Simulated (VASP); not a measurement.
# GaCo (Pm-3m) in VASP: a series of runs

The runs below take GaCo through single point, with r2SCAN+U.

Program: VASP 6.6.1. These are calculated values, not measurements. Logs are shortened: lines on timing, memory, paths and dates and some standing lists are left out, and cuts for length are marked.

## 1. The cell of the first run

The structure is cubic, space group Pm-3m (No. 221). Conventional cell: a = 2.819 Å, b = 2.819 Å, c = 2.819 Å, α = 90.00°, β = 90.00°, γ = 90.00°. Ga (site symmetry m-3m) has 8 Co at 2.44 Å and 6 Ga at 2.82 Å within 3.2 Å. Within 3.2 Å of Co (site symmetry m-3m) lie 8 Ga at 2.44 Å and 6 Co at 2.82 Å.

## 2. Single point, r2SCAN+U, collinear spin, ferromagnetic start

The input, POSCAR:

```
GaCo
1.0
    2.8192488209      0.0000000000      0.0000000000
    0.0000000000      2.8192488209      0.0000000000
    0.0000000000      0.0000000000      2.8192488209
Ga Co
1 1
Direct
    0.5000000000      0.5000000000      0.5000000000
    0.0000000000      0.0000000000      0.0000000000
```

The input, INCAR.step1:

```
PREC = Accurate
ENCUT = 520
ISMEAR = -5
SIGMA = 0.05
LREAL = False
LASPH = True
NELM = 150
ISPIN = 2
MAGMOM = 0 2
LMAXMIX = 4
LDAU = True
LDAUTYPE = 2
LDAUL = -1 2
LDAUU = 0 6.2
LDAUJ = 0 0
NBANDS = 22
GGA = PE
ALGO = Normal
EDIFF = 1E-4
LWAVE = True
LCHARG = False
```

The input, INCAR.step2:

```
PREC = Accurate
ENCUT = 520
EDIFF = 1E-6
ISMEAR = -5
SIGMA = 0.05
LREAL = False
LASPH = True
NELM = 150
ALGO = Normal
ISIF = 2
LWAVE = False
LCHARG = True
ISPIN = 2
MAGMOM = 0 2
LORBIT = 11
LMAXMIX = 4
LDAU = True
LDAUTYPE = 2
LDAUL = -1 2
LDAUU = 0 6.2
LDAUJ = 0 0
LDAUPRINT = 1
METAGGA = R2SCAN
LMIXTAU = True
LELF = True
LVHAR = True
NBANDS = 22
ISTART = 1
```

The input, KPOINTS:

```
regular mesh
0
Gamma
  9 9 9
```

Potentials or basis: VASP PAW PBE potentials, release 64 (Ga_d, Co).

Launch:

```console
$ cat potpaw_PBE.64/Ga_d/POTCAR potpaw_PBE.64/Co/POTCAR > POTCAR
$ cp INCAR.step1 INCAR
$ mpirun -np 1 vasp_std > vasp.out
$ cp INCAR.step2 INCAR
$ mpirun -np 1 vasp_std > vasp.out
```

OUTCAR:

```text
PREC = Accurate
   ENCUT = 520
   EDIFF = 1E-6
   ISMEAR = -5
   LREAL = False
   LASPH = True
   NELM = 150
   ISIF = 2
   ISPIN = 2
   LORBIT = 11
   METAGGA = R2SCAN
   ISTART = 1

 ion  position               nearest neighbor table
   1  0.500  0.500  0.500-   2 2.44   2 2.44   2 2.44   2 2.44   2 2.44   2 2.44   2 2.44   2 2.44

   2  0.000  0.000  0.000-   1 2.44   1 2.44   1 2.44   1 2.44   1 2.44   1 2.44   1 2.44   1 2.44

  LATTYP: Found a simple cubic cell.
 ALAT       =     2.8192488209

  Lattice vectors:

 A1 = (   2.8192488209,   0.0000000000,   0.0000000000)
 A2 = (   0.0000000000,   2.8192488209,   0.0000000000)
 A3 = (   0.0000000000,   0.0000000000,   2.8192488209)

Analysis of symmetry for initial positions (statically):
=====================================================================
 Subroutine PRICEL returns:
 Original cell was already a primitive cell.

 Routine SETGRP: Setting up the symmetry group for a
 simple cubic supercell.

 Subroutine GETGRP returns: Found 48 space group operations
 (whereof 48 operations were pure point group operations)
 out of a pool of 48 trial point group operations.

The static configuration has the point symmetry O_h .

Analysis of symmetry for dynamics (positions and initial velocities):
=====================================================================
 Subroutine PRICEL returns:
 Original cell was already a primitive cell.

 Routine SETGRP: Setting up the symmetry group for a
 simple cubic supercell.

 Subroutine GETGRP returns: Found 48 space group operations
 (whereof 48 operations were pure point group operations)
 out of a pool of 48 trial point group operations.

The dynamic configuration has the point symmetry O_h .

Analysis of structural, dynamic, and magnetic symmetry:
[... 175 lines left out ...]

 occupancies and eigenvectors

  o =  0.0705  v =  0.0000  0.0000  0.0000  0.0000  0.0000  0.0000 -0.0000  0.9999  0.0000 -0.0101      0.0000  0.0000  0.0000  0.0000  0.0000  0.0000  0.0000  0.0000  0.0000  0.0000
  o =  0.0705  v =  0.0000  0.0000  0.0000  0.0000  0.0000  0.0000 -0.0000  0.0101  0.0000  0.9999      0.0000  0.0000  0.0000  0.0000  0.0000  0.0000  0.0000  0.0000  0.0000  0.0000
  o =  0.9048  v =  0.0000  0.0000  0.0000  0.0000  0.0000  0.0000 -0.6591 -0.0000  0.7521 -0.0000      0.0000  0.0000  0.0000  0.0000  0.0000  0.0000  0.0000  0.0000  0.0000  0.0000
  o =  0.9048  v =  0.0000  0.0000  0.0000  0.0000  0.0000  0.0000  0.7521  0.0000  0.6591 -0.0000      0.0000  0.0000  0.0000  0.0000  0.0000  0.0000  0.0000  0.0000  0.0000  0.0000
  o =  0.9048  v =  0.0000  0.0000  0.0000  0.0000  0.0000  1.0000  0.0000  0.0000  0.0000  0.0000      0.0000  0.0000  0.0000  0.0000  0.0000  0.0000  0.0000  0.0000  0.0000  0.0000
  o =  0.9236  v =  1.0000  0.0000  0.0000  0.0000  0.0000  0.0000  0.0000  0.0000  0.0000  0.0000      0.0000  0.0000  0.0000  0.0000  0.0000  0.0000  0.0000  0.0000  0.0000  0.0000
  o =  0.9236  v =  0.0000 -0.2623  0.0000  0.9650 -0.0000  0.0000  0.0000  0.0000  0.0000  0.0000      0.0000  0.0000  0.0000  0.0000  0.0000  0.0000  0.0000  0.0000  0.0000  0.0000
  o =  0.9236  v =  0.0000  0.9650 -0.0000  0.2623 -0.0000  0.0000  0.0000  0.0000  0.0000  0.0000      0.0000  0.0000  0.0000  0.0000  0.0000  0.0000  0.0000  0.0000  0.0000  0.0000
  o =  0.9651  v =  0.0000  0.0000 -0.2374  0.0000  0.9714  0.0000  0.0000  0.0000  0.0000  0.0000      0.0000  0.0000  0.0000  0.0000  0.0000  0.0000  0.0000  0.0000  0.0000  0.0000
  o =  0.9651  v =  0.0000  0.0000  0.9714  0.0000  0.2374  0.0000  0.0000  0.0000  0.0000  0.0000      0.0000  0.0000  0.0000  0.0000  0.0000  0.0000  0.0000  0.0000  0.0000  0.0000

 number of electron      21.9999991 magnetization       1.8028435

 Free energy of the ion-electron system (eV)
  ---------------------------------------------------
  ext. energy  EPLUGINS =         0.00000000
  ---------------------------------------------------
  free energy    TOTEN  =       -21.12525249 eV

  energy without entropy =      -21.12525249  energy(sigma->0) =      -21.12525249

 E-fermi :  11.6700     XC(G=0): -14.8979

 val. band max:       12.3891976469   @ k =   0.3333   0.3333   0.3333
 cond. band min:      11.4778927342   @ k =   0.3333   0.3333   0.1111
 fundamental gap:     -0.9113049127
 Fermi energy:        11.6700399370

 spin component 1

 k-point     1 :       0.0000    0.0000    0.0000
  band No.  band energies     occupation
      1      -5.1505      1.00000
      2      -5.1505      1.00000
      3      -4.6968      1.00000
      4      -4.6968      1.00000
      5      -4.6968      1.00000
      6      -2.6352      1.00000
[... 1193 lines left out ...]
     21      36.0847      0.00000
     22      37.9930      0.00000

 [... further k-points ...]

------------------------ aborting loop because EDIFF is reached ----------------------------------------

  FORCE on cell =-STRESS in cart. coord.  units (eV):
  Direction    XX          YY          ZZ          XY          YZ          ZX
  --------------------------------------------------------------------------------------
  -------------------------------------------------------------------------------------
  Total        4.9907860      4.9907860      4.9907860      0.0000000      0.0000000      0.0000000
  in kB      356.8447448    356.8447448    356.8447448      0.0000000      0.0000000      0.0000000
  external PRESSURE =     356.8447448 kB  Pullay stress =       0.0000000 kB

 VOLUME and BASIS-vectors are now :
 -----------------------------------------------------------------------------
  energy-cutoff  :      520.00
  volume of cell :       22.41
      direct lattice vectors                 reciprocal lattice vectors
     2.819248821  0.000000000  0.000000000     0.354704414  0.000000000  0.000000000
     0.000000000  2.819248821  0.000000000     0.000000000  0.354704414  0.000000000
     0.000000000  0.000000000  2.819248821     0.000000000  0.000000000  0.354704414

 POSITION                                       TOTAL-FORCE (eV/Angst)
 -----------------------------------------------------------------------------------
      1.40962      1.40962      1.40962         0.000000      0.000000      0.000000
      0.00000      0.00000      0.00000         0.000000      0.000000      0.000000
 -----------------------------------------------------------------------------------
    total drift:                                0.000000      0.000000     -0.000000

  FREE ENERGIE OF THE ION-ELECTRON SYSTEM (eV)
  ---------------------------------------------------
  free  energy   TOTEN  =       -21.1252524872 eV

  energy  without entropy=      -21.1252524872  energy(sigma->0) =      -21.12525249

 total charge

# of ion       s       p       d       tot
------------------------------------------
    1        0.833   1.023  10.070  11.926
    2        0.453   0.606   7.522   8.581
--------------------------------------------------
tot          1.286   1.629  17.592  20.508

 magnetization (x)

# of ion       s       p       d       tot
------------------------------------------
    1       -0.013  -0.031  -0.015  -0.058
    2        0.012   0.019   1.843   1.874
--------------------------------------------------
tot         -0.001  -0.012   1.828   1.816
```

OSZICAR.step1:

```text
N       E                     dE             d eps       ncg     rms          rms(c)
DAV:   1     0.120278485541E+03    0.12028E+03   -0.97335E+03  3520   0.182E+03
DAV:   2     0.450200414800E+01   -0.11578E+03   -0.10862E+03  3158   0.312E+02
DAV:   3    -0.526438601833E+01   -0.97664E+01   -0.96490E+01  3524   0.798E+01
[... 11 lines left out ...]
DAV:  15    -0.576896438694E+01    0.10390E-02   -0.29733E-02  4068   0.125E+00    0.553E-02
DAV:  16    -0.577108512628E+01   -0.21207E-02   -0.22149E-03  3772   0.390E-01    0.505E-02
DAV:  17    -0.576983436849E+01    0.12508E-02   -0.88939E-04  3088   0.234E-01    0.796E-03
DAV:  18    -0.577015219253E+01   -0.31782E-03   -0.61722E-05  2016   0.704E-02    0.435E-03
DAV:  19    -0.577006126706E+01    0.90925E-04   -0.11204E-05  1660   0.328E-02
   1 F= -.57700613E+01 E0= -.57700613E+01  d E =0.000000E+00  mag=     1.6089
```

It took 96 s on 1 thread of AMD EPYC 9R45 (Zen 5), shared host; peak memory 0.15 GiB.

What came out:

| Quantity | Value |
| --- | --- |
| Free energy | -21.1253 eV |
| Pressure | 35.7 GPa |
| Net moment | 1.80 μB per cell |
| Site moments | Ga -0.06; Co +1.87 μB |
| Valence electrons inside the program's atomic spheres | Ga 11.93; Co 8.58 |

Eigenvalues of the final occupation matrices:
```
    site  spin  trace               eigenvalues
site 2 d     1   4.70  0.92 0.92 0.92 0.97 0.97
site 2 d     2   2.86  0.07 0.07 0.90 0.90 0.90
```

Caveat: the cell stands under pressure; the PAW data sets were made with another functional, which shifts forces and pressure a little; the U is typed as a test and isn't derived for this compound; tetrahedron occupations give inexact forces and stress in metals. The state reached can hang on the start; a lower one may exist.

[end of part 1 of 2]
